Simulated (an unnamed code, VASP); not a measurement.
BN in VASP and in the unnamed code

```
B N
1.0
     0.00000    1.84020    1.81300
     1.84020    0.00000    1.81300
     1.84020    1.84020    0.00000
B N
1 1
Direct
  0.00000 0.00000 0.00000
  0.75000 0.75000 0.75000
```

Change from the starting cell: strain +0.015 along x and y, +0.000 along z, atoms carried along.

Alike in both runs: task single point; functional r2SCAN; k mesh 12 × 12 × 12; occupations gaussian, width 0.05 eV; no spin polarisation.

```csv
,VASP,unnamed code
version,VASP 6.6.1,unnamed code
potentials or method,"VASP PAW PBE potentials, release 64 (B_h, N_h)","scalar-relativistic, plane waves, PAW"
plane-wave cutoff (eV),1460,500
valence electrons in the cell,8,8
```

```csv
,VASP,unnamed code,unnamed code less VASP
gap on the k mesh at the Fermi level (eV),4.68,4.68,+0.005
least direct gap on the mesh (eV),9.19,9.21,+0.015
pressure (GPa),-16.1,-15.7,+0.39
"traceless stress, the component that is largest in VASP (GPa)",6.05,6.03,-0.012
```

VASP's potentials were made for PBE, not for r2SCAN.

Run times:

|  | VASP | unnamed code |
| --- | --- | --- |
| wall time | not given | 9.4 s |
| run on | 1 core | 1 thread |
| processor | Intel Xeon 6975P-C (Granite Rapids) | Intel Xeon at 2.5 GHz (Skylake/Cascade Lake) |
| launch command | `mpirun -np 1 vasp_std > vasp.out` | `dft run input.yaml --threads 1 --pin off --max-ram 2560MiB --backend cpu --events-out ev --progress --plain --runs-dir out` |

Each time is that of a single run on a shared host, so it is rough. A run may also have computed things that aren't shown. The unnamed code was a development build. These times show the scale of the cost.
